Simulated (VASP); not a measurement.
# CuO (Cccm) in VASP: notebook

The runs below take CuO through single point, with PBEsol.

All numbers are computed with VASP 6.6.1; they aren't measurements. Logs are shortened: lines on timing, memory, paths and dates and some standing lists are left out, and cuts for length are marked.

**1. The cell of the first run**

The typed cell holds 4 atoms: a = 2.812 Å, b = 2.812 Å, c = 5.088 Å, α = 90.00°, β = 90.00°, γ = 90.10°.

**2. Single point, PBEsol**

INCAR reads:

```
PREC = Accurate
ENCUT = 520
EDIFF = 1E-6
ISMEAR = 0
SIGMA = 0.1
LREAL = False
LASPH = True
NELM = 60
ALGO = Normal
ISIF = 2
LWAVE = False
LCHARG = False
GGA = PS
NBANDS = 25
```

KPOINTS reads:

```
regular mesh
0
Gamma
  14 14 8
```

POSCAR reads:

```
CuO
1.0
    1.9866904576     -1.9901293512      0.0000000000
    1.9866904576      1.9901293512      0.0000000000
    0.0000000000      0.0000000000      5.0884111654
Cu O
2 2
Direct
    0.0000000000      0.5000000000      0.0000000000
    0.5000000000      0.0000000000      0.5000000000
    0.5000000000      0.5000000000      0.2500000000
    0.5000000000      0.5000000000      0.7500000000
```

Potentials or basis: VASP PAW PBE potentials, release 64 (Cu, O).

Command:

```sh
$ cat potpaw_PBE.64/Cu/POTCAR potpaw_PBE.64/O/POTCAR > POTCAR
$ mpirun -np 1 vasp_std > vasp.out
```

OUTCAR:

```text
PREC = Accurate
   ENCUT = 520
   EDIFF = 1E-6
   ISMEAR = 0
   LREAL = False
   LASPH = True
   NELM = 60
   ISIF = 2
   GGA = PS

 ion  position               nearest neighbor table
   1  0.000  0.500  0.000-   3 1.90   4 1.90   3 1.90   4 1.90
   2  0.500  0.000  0.500-   3 1.90   4 1.90   3 1.90   4 1.90
   3  0.500  0.500  0.250-   1 1.90   2 1.90   2 1.90   1 1.90
   4  0.500  0.500  0.750-   1 1.90   2 1.90   2 1.90   1 1.90

  LATTYP: Found a base centered orthorhombic cell.
 ALAT       =     3.9733809152
 B/A-ratio  =     1.0017309660
 C/A-ratio  =     1.2806250581

  Lattice vectors:

 A1 = (   1.9866904576,  -1.9901293512,   0.0000000000)
 A2 = (   1.9866904576,   1.9901293512,   0.0000000000)
 A3 = (   0.0000000000,   0.0000000000,   5.0884111654)

Analysis of symmetry for initial positions (statically):
=====================================================================
 Subroutine PRICEL returns:
 Original cell was already a primitive cell.

 Routine SETGRP: Setting up the symmetry group for a
 base centered orthorhombic supercell.

 Subroutine GETGRP returns: Found  8 space group operations
 (whereof  4 operations were pure point group operations)
 out of a pool of  8 trial point group operations.

The static configuration has the point symmetry C_2h.
 The point group associated with its full space group is D_2h.

Analysis of symmetry for dynamics (positions and initial velocities):
=====================================================================
 Subroutine PRICEL returns:
 Original cell was already a primitive cell.

 Routine SETGRP: Setting up the symmetry group for a
 base centered orthorhombic supercell.

 Subroutine GETGRP returns: Found  8 space group operations
 (whereof  4 operations were pure point group operations)
 out of a pool of  8 trial point group operations.

The dynamic configuration has the point symmetry C_2h.
 The point group associated with its full space group is D_2h.

 Subroutine INISYM returns: Found  8 space group operations
 (whereof  4 operations are pure point group operations),
 and found     1 'primitive' translations

----------------------------------------------------------------------------------------

                                     Primitive cell

  volume of cell :      40.2368

  direct lattice vectors                    reciprocal lattice vectors
     1.986690458 -1.990129351  0.000000000     0.251674838 -0.251239951  0.000000000
     1.986690458  1.990129351  0.000000000     0.251674838  0.251239951  0.000000000
     0.000000000  0.000000000  5.088411165     0.000000000  0.000000000  0.196524999

  length of vectors
     2.812037306  2.812037306  5.088411165     0.355614591  0.355614591  0.196524999

  position of ions in fractional coordinates (direct lattice)
     0.000000000  0.500000000  0.000000000
     0.500000000  0.000000000  0.500000000
     0.500000000  0.500000000  0.250000000
     0.500000000  0.500000000  0.750000000

  ion indices of the primitive-cell ions
   primitive index   ion index
                 1           1
                 2           2
                 3           3
                 4           4

----------------------------------------------------------------------------------------

 KPOINTS: regular mesh

Automatic generation of k-mesh.
 Grid dimensions read from file:
 generate k-points for:   14   14    8

 Generating k-lattice:

  Cartesian coordinates                     Fractional coordinates (reciprocal lattice)
     0.017976774 -0.017945711  0.000000000     0.071428571  0.000000000  0.000000000
     0.017976774  0.017945711  0.000000000     0.000000000  0.071428571  0.000000000
     0.000000000  0.000000000  0.024565625     0.000000000  0.000000000  0.125000000

  Length of vectors
     0.025401042  0.025401042  0.024565625

  Shift w.r.t. Gamma in fractional coordinates (k-lattice)
     0.000000000  0.000000000  0.000000000

 Subroutine IBZKPT returns following result:
 ===========================================

 Found    285 irreducible k-points:

 Following reciprocal coordinates:
            Coordinates               Weight
  0.000000  0.000000  0.000000      1.000000
  0.071429  0.000000  0.000000      4.000000
  0.142857 -0.000000  0.000000      4.000000
  0.214286  0.000000  0.000000      4.000000
  0.285714  0.000000  0.000000      4.000000
  0.357143 -0.000000  0.000000      4.000000
[... 16 lines left out ...]
  0.214286  0.142857  0.000000      4.000000
  0.285714  0.142857  0.000000      4.000000
 [... further k-points ...]
   k-points           NKPTS =    285   k-points in BZ     NKDIM =    285   number of bands    NBANDS=     25
   number of dos      NEDOS =    301   number of ions     NIONS =      4
   total plane-waves  NPLWV =  23040
   dimension x,y,z NGX =    24 NGY =   24 NGZ =   40
   dimension x,y,z NGXF=    48 NGYF=   48 NGZF=   80
   ions per type =               2   2
[... 69 lines left out ...]
  band No.  band energies     occupation
      1     -14.5893      2.00000
      2     -13.0964      2.00000
      3      -3.1421      2.00000
      4      -0.0585      2.00000
      5      -0.0548      2.00000
      6       1.6866      2.00000
[... 17 lines left out ...]
     24      21.1393      0.00000
     25      21.2609      0.00000

 k-point     2 :       0.0714    0.0000    0.0000
  band No.  band energies     occupation
      1     -14.5545      2.00000
      2     -13.0854      2.00000
      3      -3.0875      2.00000
      4      -0.1006      2.00000
      5      -0.0406      2.00000
      6       1.4147      2.00000
[... 17 lines left out ...]
     24      21.2504      0.00000
     25      21.3166      0.00000

 k-point     3 :       0.1429   -0.0000    0.0000
  band No.  band energies     occupation
      1     -14.4550      2.00000
      2     -13.0538      2.00000
      3      -2.9310      2.00000
      4      -0.2087      2.00000
      5       0.0046      2.00000
      6       0.7271      2.00000
[... 17 lines left out ...]
     24      21.4081      0.00000
     25      21.5544      0.00000

 k-point     4 :       0.2143    0.0000    0.0000
  band No.  band energies     occupation
      1     -14.3062      2.00000
      2     -13.0076      2.00000
      3      -2.6952      2.00000
      4      -0.3310      2.00000
      5      -0.0723      2.00000
      6       0.0714      2.00000
[... 17 lines left out ...]
     24      21.3486      0.00000
     25      21.7823      0.00000

 k-point     5 :       0.2857    0.0000    0.0000
  band No.  band energies     occupation
      1     -14.1328      2.00000
      2     -12.9552      2.00000
      3      -2.4186      2.00000
      4      -0.8324      2.00000
      5      -0.4224      2.00000
      6       0.1477      2.00000
[... 17 lines left out ...]
     24      20.9544      0.00000
     25      21.9564      0.00000

 k-point     6 :       0.3571   -0.0000    0.0000
  band No.  band energies     occupation
      1     -13.9685      2.00000
      2     -12.9074      2.00000
      3      -2.1549      2.00000
      4      -1.4518      2.00000
      5      -0.4598      2.00000
      6       0.2185      2.00000
[... 17 lines left out ...]
     24      20.2177      0.00000
     25      21.7889      0.00000
[... 393 lines left out ...]
 k-point    21 :      -0.0714    0.0714    0.0000
  band No.  band energies     occupation
      1     -14.5199      2.00000
      2     -13.0744      2.00000
      3      -3.0329      2.00000
      4      -0.0972      2.00000
      5      -0.0712      2.00000
      6       1.3200      2.00000
[... 17 lines left out ...]
     24      20.9595      0.00000
     25      21.3836      0.00000

 k-point    22 :       0.1429    0.1429    0.0000
  band No.  band energies     occupation
      1     -14.3229      2.00000
      2     -13.0127      2.00000
      3      -2.7186      2.00000
      4      -0.1980      2.00000
      5      -0.0879      2.00000
      6       0.6145      2.00000
[... 17 lines left out ...]
     24      19.3538      0.00000
     25      21.6921      0.00000

 k-point    23 :       0.2143    0.1429    0.0000
  band No.  band energies     occupation
      1     -14.1765      2.00000
      2     -12.9689      2.00000
      3      -2.4810      2.00000
      4      -0.2824      2.00000
      5      -0.0460      2.00000
      6      -0.0332      2.00000
[... 17 lines left out ...]
     24      19.2483      0.00000
     25      21.7823      0.00000

 k-point    24 :       0.2857    0.1429    0.0000
  band No.  band energies     occupation
      1     -14.0063      2.00000
      2     -12.9197      2.00000
      3      -2.2015      2.00000
      4      -0.7593      2.00000
      5      -0.3499      2.00000
      6       0.0198      2.00000
[... 17 lines left out ...]
     24      19.6063      0.00000
     25      21.4867      0.00000

 [... further k-points ...]

------------------------ aborting loop because EDIFF is reached ----------------------------------------

  FORCE on cell =-STRESS in cart. coord.  units (eV):
  Direction    XX          YY          ZZ          XY          YZ          ZX
  --------------------------------------------------------------------------------------
  -------------------------------------------------------------------------------------
  Total        2.6872819      2.6891683      2.8418325      0.0000000      0.0000000      0.0000000
  in kB      107.0040226    107.0791361    113.1580257      0.0000000      0.0000000      0.0000000
  external PRESSURE =     109.0803948 kB  Pullay stress =       0.0000000 kB

 VOLUME and BASIS-vectors are now :
 -----------------------------------------------------------------------------
  energy-cutoff  :      520.00
  volume of cell :       40.24
      direct lattice vectors                 reciprocal lattice vectors
     1.986690458 -1.990129351  0.000000000     0.251674838 -0.251239951  0.000000000
     1.986690458  1.990129351  0.000000000     0.251674838  0.251239951  0.000000000
     0.000000000  0.000000000  5.088411165     0.000000000  0.000000000  0.196524999

 POSITION                                       TOTAL-FORCE (eV/Angst)
 -----------------------------------------------------------------------------------
      0.99335      0.99506      0.00000        -0.000000      0.000000      0.000000
      0.99335     -0.99506      2.54421         0.000000      0.000000      0.000000
      1.98669      0.00000      1.27210        -0.000000      0.000000      0.000000
      1.98669      0.00000      3.81631        -0.000000     -0.000000      0.000000
 -----------------------------------------------------------------------------------
    total drift:                                0.000000     -0.000000     -0.000000

  FREE ENERGIE OF THE ION-ELECTRON SYSTEM (eV)
  ---------------------------------------------------
  free  energy   TOTEN  =       -21.3967148579 eV

  energy  without entropy=      -21.3842728209  energy(sigma->0) =      -21.39049384
```

Run time: 95 s. Hardware: 1 thread of Intel Xeon 6975P-C (Granite Rapids), shared host; peak memory 0.35 GiB.

Results:

- Free energy: -21.3967 eV
- Pressure: 10.9 GPa
- Band gap on the k mesh: zero (bands 17 and 18 overlap by 1.20 eV)

Caveat: the cell stands under pressure; the PAW data sets were made with another functional, which shifts forces and pressure a little; semilocal functionals often make such compounds metallic where correlation or magnetic order opens a gap, which also shifts bond lengths. With open d or f shells a metallic result of PBEsol can be an artefact of self-interaction; +U or a hybrid may open a gap.

**3. Single point, PBEsol**

This run uses another cell than the first one, of 10.34 Å³/atom.

INCAR reads:

```
ALGO = Normal
EDIFF = 1E-6
ENCUT = 520
GGA = PS
ISIF = 2
ISMEAR = 0
LASPH = True
LCHARG = True
LELF = True
LREAL = False
LVHAR = True
LWAVE = False
NBANDS = 25
NELM = 100
PREC = Accurate
SIGMA = 0.1
```

KPOINTS reads:

```
k-points
0
Gamma
  14 14 8
```

POSCAR reads:

```
CuO
1.0
    2.0148762478     -2.0182632272      0.0000000000
    2.0148762478      2.0182632272      0.0000000000
    0.0000000000      0.0000000000      5.0866152706
Cu O
2 2
Direct
    0.0000000000      0.5000000000      0.0000000000
    0.5000000000      0.0000000000      0.5000000000
    0.5000000000      0.5000000000      0.2500000000
    0.5000000000      0.5000000000      0.7500000000
```

Potentials or basis: VASP PAW PBE potentials, release 64 (Cu, O).

Command:

```sh
$ cat potpaw_PBE.64/Cu/POTCAR potpaw_PBE.64/O/POTCAR > POTCAR
$ mpirun -np 1 vasp_std > vasp.out
```

Run time: 1.7 min. Hardware: 1 thread of Intel Xeon 6975P-C (Granite Rapids), shared host; peak memory 0.35 GiB.

It converged, with:

```
Free energy            : -21.4558 eV
Pressure               : 5.8 GPa
Band gap on the k mesh : zero (bands 17 and 18 overlap by 1.19 eV)
```

Stress tensor (GPa, compression positive):
```
5.63 0.00 0.00
0.00 5.62 0.00
0.00 0.00 6.22
```

Levels at points of the mesh, in eV from the Fermi level:
| k point | band 15 | band 16 | band 17 | band 18 | band 19 | band 20 |
| --- | --- | --- | --- | --- | --- | --- |
| (0.00, 0.00, 0.00) | -2.49 | -2.13 | 0.69 | 0.70 | 1.54 | 6.07 |
| (0.50, 0.00, 0.00) | -1.71 | -1.63 | 0.23 | 0.45 | 3.36 | 6.08 |
| (0.50, 0.50, 0.00) | -1.68 | -1.27 | -1.27 | 1.22 | 1.81 | 7.10 |
| (0.00, 0.00, 0.50) | -1.67 | -1.67 | 0.06 | 0.06 | 3.61 | 3.61 |
| (0.50, 0.00, 0.50) | -2.18 | -1.96 | -0.12 | 0.70 | 4.13 | 6.05 |
| (0.50, 0.50, 0.50) | -1.51 | -1.51 | -0.50 | -0.50 | 3.78 | 3.78 |

Caveat: the cell stands under pressure; the PAW data sets were made with another functional, which shifts forces and pressure a little; semilocal functionals often make such compounds metallic where correlation or magnetic order opens a gap, which also shifts bond lengths.

**4. Single point, PBEsol**

This run uses another cell than the first one, of 10.53 Å³/atom.

INCAR reads:

```
PREC     = Accurate       # precision mode
ENCUT    = 520            # plane-wave cutoff, eV
EDIFF    = 1E-6           # SCF threshold, eV
ISMEAR   = 0              # smearing method
SIGMA    = 0.1            # smearing width, eV
LREAL    = False          # projectors in reciprocal space
LASPH    = True           # aspherical terms in the spheres
NELM     = 60             # most SCF steps
ALGO     = Normal         # electronic algorithm
ISIF     = 2              # what is computed and relaxed
LWAVE    = False          # write WAVECAR
LCHARG   = False          # write CHGCAR
GGA      = PS             # functional
NBANDS   = 25             # bands
```

KPOINTS reads:

```
regular mesh
0
Gamma
  14 14 8
```

POSCAR reads:

```
CuO
1.0
    2.0318777720     -2.0360046217      0.0000000000
    2.0318777720      2.0360046217      0.0000000000
    0.0000000000      0.0000000000      5.0895649392
Cu O
2 2
Direct
    0.0000000000      0.5000000000      0.0000000000
    0.5000000000      0.0000000000      0.5000000000
    0.5000000000      0.5000000000      0.2500000000
    0.5000000000      0.5000000000      0.7500000000
```

Command:

```sh
$ cat potpaw_PBE.64/Cu/POTCAR potpaw_PBE.64/O/POTCAR > POTCAR
$ mpirun -np 1 vasp_std > vasp.out
```

Run time: 1.8 min. Hardware: 1 thread of Intel Xeon 6975P-C (Granite Rapids), shared host; peak memory 0.35 GiB.

It converged, with:

* Free energy: -21.4760 eV
* Pressure: 2.8 GPa
* Band gap on the k mesh: zero (bands 17 and 18 overlap by 1.20 eV)

Stress tensor (GPa, compression positive):
```
2.65 0.00 0.00
0.00 2.63 0.00
0.00 0.00 3.14
```

Levels at points of the mesh, in eV from the Fermi level:
```
           k point  band 14  band 15  band 16  band 17  band 18  band 19  band 20  band 21
(0.00, 0.00, 0.00)    -2.53    -2.44    -2.06     0.69     0.69     1.48     6.03     7.45
(0.50, 0.00, 0.00)    -2.03    -1.68    -1.60     0.22     0.46     3.45     6.00     6.61
(0.50, 0.50, 0.00)    -2.49    -1.67    -1.26    -1.25     1.19     1.84     7.12    10.00
(0.00, 0.00, 0.50)    -2.45    -1.64    -1.64     0.07     0.07     3.55     3.55    11.72
(0.50, 0.00, 0.50)    -2.51    -2.15    -1.93    -0.14     0.70     4.16     6.00     8.26
(0.50, 0.50, 0.50)    -2.07    -1.49    -1.49    -0.52    -0.52     3.80     3.80    10.96
```

Caveat: the PAW data sets were made with another functional, which shifts forces and pressure a little; semilocal functionals often make such compounds metallic where correlation or magnetic order opens a gap, which also shifts bond lengths. With open d or f shells a metallic result of PBEsol can be an artefact of self-interaction; +U or a hybrid may open a gap.

**5. Single point, PBEsol**

This run uses another cell than the first one, of 10.81 Å³/atom.

INCAR reads:

```
SYSTEM = CuO
ALGO = Normal
EDIFF = 1E-7
ENCUT = 520
GGA = PS
ISIF = 2
ISMEAR = 0
LASPH = .TRUE.
LCHARG = .FALSE.
LREAL = .FALSE.
LWAVE = .FALSE.
NBANDS = 25
NELM = 100
PREC = Accurate
SIGMA = 0.1
```

KPOINTS reads:

```
k-points
0
G
  14 14 8
  0 0 0
```

POSCAR reads:

```
CuO
1.0
    2.0571262525     -2.0620949520      0.0000000000
    2.0571262525      2.0620949520      0.0000000000
    0.0000000000      0.0000000000      5.0960289609
Cu O
2 2
Direct
    0.0000000000      0.5000000000      0.0000000000
    0.5000000000      0.0000000000      0.5000000000
    0.5000000000      0.5000000000      0.2500000000
    0.5000000000      0.5000000000      0.7500000000
```

Command:

```sh
$ cat potpaw_PBE.64/Cu/POTCAR potpaw_PBE.64/O/POTCAR > POTCAR
$ mpirun -np 1 vasp_std > vasp.out
```

It took 1.9 min on 1 thread of Intel Xeon 6975P-C (Granite Rapids), shared host; peak memory 0.36 GiB.

The run converged. Its results:

```
Free energy            : -21.4818 eV
Pressure               : -1.3 GPa
Band gap on the k mesh : zero (bands 17 and 18 overlap by 1.22 eV)
```

Stress tensor (GPa, compression positive):
```
-1.42  0.00  0.00
 0.00 -1.45  0.00
 0.00  0.00 -1.03
```

Levels at points of the mesh, in eV from the Fermi level:
```
           k point  band 14  band 15  band 16  band 17  band 18  band 19  band 20  band 21
(0.00, 0.00, 0.00)    -2.46    -2.37    -1.96     0.68     0.69     1.41     5.98     7.37
(0.50, 0.00, 0.00)    -1.96    -1.63    -1.56     0.22     0.47     3.56     5.88     6.47
(0.50, 0.50, 0.00)    -2.43    -1.65    -1.24    -1.24     1.15     1.90     7.15     9.86
(0.00, 0.00, 0.50)    -2.35    -1.61    -1.61     0.08     0.08     3.47     3.47    11.68
(0.50, 0.00, 0.50)    -2.43    -2.09    -1.88    -0.16     0.69     4.21     5.91     8.18
(0.50, 0.50, 0.50)    -1.98    -1.47    -1.47    -0.53    -0.53     3.83     3.83    10.67
```

Caveat: the PAW data sets were made with another functional, which shifts forces and pressure a little; semilocal functionals often make such compounds metallic where correlation or magnetic order opens a gap, which also shifts bond lengths. With open d or f shells a metallic result of PBEsol can be an artefact of self-interaction; +U or a hybrid may open a gap.

**6. Summary**

| cell | gap on the mesh (eV) | pressure (GPa) |
| --- | --- | --- |
| a = 2.812, b = 2.812, c = 5.088 Å, angles 90.0, 90.0, 90.1°, 4 atoms | none | 10.9 |
| a = 2.852, b = 2.852, c = 5.087 Å, angles 90.0, 90.0, 90.1°, 4 atoms | none | 5.8 |
| a = 2.876, b = 2.876, c = 5.090 Å, angles 90.0, 90.0, 90.1°, 4 atoms | none | 2.8 |
| a = 2.913, b = 2.913, c = 5.096 Å, angles 90.0, 90.0, 90.1°, 4 atoms | none | -1.3 |

Alike in all rows: task single point; level PBEsol; potentials or basis VASP PAW PBE potentials, release 64 (Cu, O); no spin polarisation; k mesh 14 × 14 × 8; cutoff (eV) 520; smearing gaussian 0.1 eV.

Caveats: the PAW data sets were made with another functional, which shifts forces and pressure a little; semilocal functionals often make such compounds metallic where correlation or magnetic order opens a gap, which also shifts bond lengths; the cell stands under pressure (at least some runs).

Absolute energies hang on the potentials; compare differences alone.
